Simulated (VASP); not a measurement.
# Si16Ge (a cell with a defect) in VASP: relaxation of the atoms with PBE+D3(BJ)

Aim: the relaxation of the atoms of Si16Ge (a cell with a defect) with PBE+D3(BJ).

Program: VASP 6.6.1. These are calculated values, not measurements. Logs are shortened: lines on timing, memory, paths and dates and some standing lists are left out, and cuts for length are marked.

## Step 1: The cell of the first run

The cell holds a defect, 17 atoms: a = 7.679 Å, b = 7.679 Å, c = 7.679 Å, α = 60.00°, β = 60.00°, γ = 60.00°.

## Step 2: Relaxation of the atoms, PBE+D3(BJ)

Contents of INCAR:

```
PREC = Accurate
ENCUT = 520
EDIFF = 1E-6
ISMEAR = -1
SIGMA = 0.02
LREAL = Auto
LASPH = True
NELM = 60
ALGO = Normal
ISIF = 2
LWAVE = False
LCHARG = False
GGA = PE
IVDW = 12
IBRION = 2
NSW = 45
EDIFFG = -0.08
```

Contents of KPOINTS:

```
regular mesh
0
Gamma
  2 2 2
```

Contents of POSCAR:

```
Si16Ge
1.0
    0.0000000000      5.4300000000      5.4300000000
    5.4300000000      0.0000000000      5.4300000000
    5.4300000000      5.4300000000      0.0000000000
Si Ge
16 1
Direct
    0.0000000000      0.0000000000      0.0000000000
    0.1250000000      0.1250000000      0.1250000000
    0.0000000000      0.0000000000      0.5000000000
    0.1250000000      0.1250000000      0.6250000000
    0.0000000000      0.5000000000      0.0000000000
    0.1250000000      0.6250000000      0.1250000000
    0.0000000000      0.5000000000      0.5000000000
    0.1250000000      0.6250000000      0.6250000000
    0.5000000000      0.0000000000      0.0000000000
    0.6250000000      0.1250000000      0.1250000000
    0.5000000000      0.0000000000      0.5000000000
    0.6250000000      0.1250000000      0.6250000000
    0.5000000000      0.5000000000      0.0000000000
    0.6250000000      0.6250000000      0.1250000000
    0.5000000000      0.5000000000      0.5000000000
    0.6250000000      0.6250000000      0.6250000000
    0.8090341000      0.3183865000      0.0645123000
```

Potentials or basis: VASP PAW PBE potentials, release 64 (Si, Ge_d).

Command:

```sh
$ cat potpaw_PBE.64/Si/POTCAR potpaw_PBE.64/Ge_d/POTCAR > POTCAR
$ mpirun -np 1 vasp_std > vasp.out
```

OUTCAR:

```text
PREC = Accurate
   ENCUT = 520
   EDIFF = 1E-6
   ISMEAR = -1
   LREAL = Auto
   LASPH = True
   NELM = 60
   ISIF = 2
   GGA = PE
   IVDW = 12
   IBRION = 2
   NSW = 45
   EDIFFG = -0.08
 IVDW          = 12

 ion  position               nearest neighbor table
   1  0.000  0.000  0.000-  17 2.30   4 2.35   6 2.35  10 2.35   2 2.35
   2  0.125  0.125  0.125-  17 2.27   3 2.35   5 2.35   9 2.35   1 2.35
   3  0.000  0.000  0.500-   2 2.35   4 2.35   8 2.35  12 2.35
   4  0.125  0.125  0.625-   1 2.35   3 2.35   7 2.35  11 2.35
   5  0.000  0.500  0.000-  17 2.23   6 2.35   8 2.35  14 2.35   2 2.35
   6  0.125  0.625  0.125-   1 2.35   5 2.35   7 2.35  13 2.35
   7  0.000  0.500  0.500-   4 2.35   6 2.35   8 2.35  16 2.35
   8  0.125  0.625  0.625-   3 2.35   5 2.35   7 2.35  15 2.35
   9  0.500  0.000  0.000-   2 2.35  10 2.35  12 2.35  14 2.35
  10  0.625  0.125  0.125-  17 2.27   9 2.35  11 2.35  13 2.35   1 2.35
  11  0.500  0.000  0.500-   4 2.35  10 2.35  12 2.35  16 2.35
  12  0.625  0.125  0.625-   3 2.35   9 2.35  11 2.35  15 2.35
  13  0.500  0.500  0.000-  17 2.24  10 2.35  14 2.35  16 2.35   6 2.35
  14  0.625  0.625  0.125-  17 2.21   9 2.35  13 2.35  15 2.35   5 2.35
  15  0.500  0.500  0.500-   8 2.35  12 2.35  14 2.35  16 2.35
  16  0.625  0.625  0.625-   7 2.35  11 2.35  13 2.35  15 2.35
  17  0.809  0.318  0.065-  14 2.21   5 2.23  13 2.24   2 2.27  10 2.27   1 2.30

  LATTYP: Found a face centered cubic cell.
 ALAT       =    10.8600000000

  Lattice vectors:

 A1 = (   0.0000000000,   5.4300000000,   5.4300000000)
 A2 = (   5.4300000000,   0.0000000000,   5.4300000000)
 A3 = (   5.4300000000,   5.4300000000,   0.0000000000)

Analysis of symmetry for initial positions (statically):
=====================================================================
 Subroutine PRICEL returns:
 Original cell was already a primitive cell.

 Routine SETGRP: Setting up the symmetry group for a
 face centered cubic supercell.

 Subroutine GETGRP returns: Found  1 space group operations
 (whereof  1 operations were pure point group operations)
 out of a pool of 48 trial point group operations.

The static configuration has the point symmetry C_1 .

Analysis of symmetry for dynamics (positions and initial velocities):
=====================================================================
 Subroutine PRICEL returns:
 Original cell was already a primitive cell.

 Routine SETGRP: Setting up the symmetry group for a
 face centered cubic supercell.

 Subroutine GETGRP returns: Found  1 space group operations
 (whereof  1 operations were pure point group operations)
 out of a pool of 48 trial point group operations.

The dynamic configuration has the point symmetry C_1 .

[... 102 lines left out ...]
   PREC   = accura    normal or accurate (medium, high low for compatibility)
   ISTART =      0    job   : 0-new  1-cont  2-samecut
   ICHARG =      2    charge: 1-file 2-atom 10-const
   ISPIN  =      1    spin polarized calculation?
   LNONCOLLINEAR =      F non collinear calculations
   LSORBIT =      F    spin-orbit coupling
   LASPH  =      T    aspherical Exc in radial PAW
   ENCUT  =  520.0 eV  38.22 Ry    6.18 a.u.  14.28 14.28 14.28*2*pi/ulx,y,z
   NELM   =     60;   NELMIN=  2; NELMDL= -5     # of ELM steps
   EDIFF  = 0.1E-05   stopping-criterion for ELM
   LREAL  =      T    real-space projection
   EDIFFG = -.8E-01   stopping-criterion for IOM
   NSW    =     45    number of steps for IOM
   IBRION =      2    ionic relax: 0-MD 1-quasi-New 2-CG
   NFREE  =      1    steps in history (QN), initial steepest desc. (CG)
   ISIF   =      2    stress and relaxation
   ISYM   =      2    0-nonsym 1-usesym 2-fastsym
   POTIM  = 0.5000    time-step for ionic-motion
   TEBEG  =    0.0;   TEEND  =   0.0 temperature during run
   PSTRESS=    0.0 pullay stress
   NELECT =      78.0000    total number of electrons
   NUPDOWN=      -1.0000    fix difference up-down
   EMIN   =  10.00;   EMAX   =-10.00  energy-range for DOS
   EFERMI =   0.00;   METHOD = LEGACY
   ISMEAR =    -1;   SIGMA  =   0.02  broadening in eV -4-tet -1-fermi 0-gaus
   EFERMI_NEDOS =   21; number of points for ismear=-14 and -15
   IALGO  =     38    algorithm
   IMIX   =      4    mixing-type and parameters
     AMIX     =   0.40;   BMIX     =  1.00
     AMIX_MAG =   1.60;   BMIX_MAG =  1.00
  volume/ion in A,a.u.               =      18.84       127.11
  Fermi-wavevector in a.u.,A,eV,Ry     =   1.022421  1.932096 14.222785  1.045345
  Thomas-Fermi vector in A             =   2.156100
   LORBIT       =      0    0 simple, 1 ext, 2 COOP (PROOUT), +10 PAW based schemes
   GGA     = PE    functional components
   LHFCALC =     F    Hartree Fock is set to
   AEXX    =    0.0000 exact exchange contribution
   IVDW    =    12    specifies the selected vdW correction
   LEPSILON=     F    determine dielectric tensor
   LRPA    =     F    only Hartree local field effects (RPA)
 conjugate gradient relaxation of ions
 non-spin polarized calculation
  energy-cutoff  :      520.00
  volume of cell :      320.21
 maximum number of plane-waves:      8646
 NGX is ok and might be reduce to    60

--------------------------------------- Ionic step        1  -------------------------------------------

 number of electron      78.0000002 magnetization

 Free energy of the ion-electron system (eV)
  ---------------------------------------------------
  ext. energy  EPLUGINS =         0.00000000
  ---------------------------------------------------
  free energy    TOTEN  =       -84.77423580 eV

  energy without entropy =      -84.76394548  energy(sigma->0) =      -84.76909064

------------------------ aborting loop because EDIFF is reached ----------------------------------------

 Edisp (eV)   -5.67637

 E8    (eV) :    -2.3606
[... 150 lines left out ...]
  FREE ENERGIE OF THE ION-ELECTRON SYSTEM (eV)
  ---------------------------------------------------
  free  energy   TOTEN  =       -91.5867126619 eV

  energy  without entropy=      -91.5795339222  energy(sigma->0) =      -91.58312329

[... ionic steps 4 to 15 ...]

--------------------------------------- Ionic step       16  -------------------------------------------

 number of electron      78.0000001 magnetization

------------------------ aborting loop because EDIFF is reached ----------------------------------------
[... 105 lines left out ...]
--------------------------------------- Ionic step       18  -------------------------------------------

 number of electron      78.0000001 magnetization

 Free energy of the ion-electron system (eV)
  ---------------------------------------------------
  ext. energy  EPLUGINS =         0.00000000
  ---------------------------------------------------
  free energy    TOTEN  =       -86.35440287 eV

  energy without entropy =      -86.35134953  energy(sigma->0) =      -86.35287620

 E-fermi :   6.6674     XC(G=0):  -9.7686

 val. band max:        6.6170683005   @ k =   0.0000   0.0000   0.5000
 cond. band min:       6.7316755390   @ k =   0.0000   0.0000   0.0000
 fundamental gap:      0.1146072384
 Fermi energy:         6.6674272464

 k-point     1 :       0.0000    0.0000    0.0000
  band No.  band energies     occupation
      1     -17.9211      2.00000
      2     -17.9211      2.00000
      3     -17.7914      2.00000
      4     -17.7914      2.00000
      5     -17.7861      2.00000
      6      -6.3525      2.00000
[... 445 lines left out ...]
  FREE ENERGIE OF THE ION-ELECTRON SYSTEM (eV)
  ---------------------------------------------------
  free  energy   TOTEN  =       -92.0218529678 eV

  energy  without entropy=      -92.0187996271  energy(sigma->0) =      -92.02032630

 reached required accuracy - stopping structural energy minimisation
```

It took 46 min on 1 thread of Oxide Virtual Turin-like, shared host; peak memory 0.54 GiB.

What came out:

* Free energy: -92.0219 eV
* Energy gained by relaxing: 92.4 meV/atom
* Ionic steps: 18
* Pressure after relaxing: 2.8 GPa
* Largest force after relaxing: 0.069 eV/Å
* Band gap on the k mesh: 0.11 eV
* Dispersion energy per atom: -0.333 eV

Forces on the atoms (eV/Å):
```
Si   0.015  0.048 -0.048
Si  -0.044 -0.009  0.039
Si   0.001 -0.009  0.001
Si   0.015 -0.009  0.010
Si   0.025  0.028  0.005
Si   0.014 -0.002  0.002
Si  -0.020  0.012 -0.014
Si   0.019  0.019 -0.010
Si   0.007 -0.002  0.004
Si  -0.046 -0.042  0.011
Si   0.004  0.001  0.009
Si  -0.024  0.003 -0.007
Si   0.025 -0.003 -0.029
Si   0.007 -0.025  0.025
Si  -0.004 -0.024  0.023
Si   0.018  0.010 -0.017
Ge  -0.011  0.004 -0.006
```

Stress tensor (GPa, compression positive):
```
 2.80 -0.67  0.67
-0.67  2.80  0.68
 0.67  0.68  2.80
```

Step by step:
```tsv
step	energy change (eV)	largest force (eV/Å)	pressure (GPa)
1	0.0000	3.4661	6.74
2	-1.1274	1.0063	4.88
3	-1.1361	0.9428	4.91
4	-1.2464	0.5282	4.68
5	-1.2504	0.5447	4.64
6	-1.3042	0.3579	4.48
7	-1.3150	0.3485	4.39
8	-1.3685	0.2721	4.27
9	-1.4550	0.6437	3.88
10	-1.5003	0.4070	3.70
11	-1.5382	0.2175	3.33
12	-1.5514	0.2469	3.17
13	-1.5532	0.2707	3.06
14	-1.5603	0.1350	3.01
15	-1.5622	0.1720	2.96
16	-1.5683	0.0897	2.89
17	-1.5690	0.0907	2.87
18	-1.5712	0.0689	2.80
```

Final structure:
```
CELL_PARAMETERS angstrom
0.00000 5.43000 5.43000
5.43000 0.00000 5.43000
5.43000 5.43000 0.00000
ATOMIC_POSITIONS crystal
Si 0.01163 0.96880 0.00801
Si 0.15737 0.11303 0.11727
Si 0.01639 0.99774 0.48863
Si 0.12702 0.10908 0.63691
Si 0.01151 0.51212 0.00828
Si 0.10414 0.60457 0.18722
Si 0.97786 0.47860 0.56574
Si 0.12700 0.62746 0.63678
Si 0.52106 0.02168 0.93625
Si 0.61237 0.11302 0.11731
Si 0.49730 0.99775 0.48861
Si 0.64733 0.14809 0.55733
Si 0.46815 0.51214 0.00826
Si 0.61247 0.65808 0.11703
Si 0.49730 0.51674 0.48871
Si 0.60880 0.62746 0.63678
Ge 0.81133 0.31202 0.06539
```

Levels at points of the mesh, in eV from the valence-band top:
| k point | band 35 | band 36 | band 37 | band 38 | band 39 | band 40 | band 41 | band 42 | band 43 | band 44 |
| --- | --- | --- | --- | --- | --- | --- | --- | --- | --- | --- |
| (0.00, 0.00, 0.00) | -1.26 | -1.08 | -0.41 | -0.39 | -0.39 | 0.11 | 0.11 | 0.42 | 0.42 | 0.93 |
| (0.50, 0.00, 0.00) | -1.30 | -1.28 | -1.19 | -0.63 | -0.28 | 0.42 | 0.89 | 1.04 | 1.26 | 1.49 |
| (0.00, 0.50, 0.00) | -1.30 | -1.28 | -1.19 | -0.63 | -0.28 | 0.42 | 0.89 | 1.04 | 1.26 | 1.49 |
| (0.00, 0.00, 0.50) | -1.14 | -1.14 | -1.07 | -1.07 | 0.00 | 0.63 | 0.63 | 1.36 | 1.40 | 1.40 |
| (0.50, 0.50, 0.50) | -1.30 | -1.28 | -1.19 | -0.63 | -0.28 | 0.42 | 0.89 | 1.04 | 1.26 | 1.49 |
| (0.50, 0.50, 0.00) | -1.75 | -1.67 | -1.56 | -0.40 | -0.09 | 0.64 | 1.55 | 1.61 | 1.93 | 2.08 |
| (0.00, 0.50, 0.50) | -1.75 | -1.67 | -1.56 | -0.40 | -0.09 | 0.64 | 1.55 | 1.61 | 1.93 | 2.08 |
| (0.50, 0.00, 0.50) | -1.75 | -1.67 | -1.56 | -0.40 | -0.09 | 0.64 | 1.55 | 1.61 | 1.92 | 2.08 |

Caveat: the k points lie up to 0.50 Å⁻¹ apart; the relaxation stopped at a loose force limit of 0.08 eV/Å, so its end isn't a converged minimum.
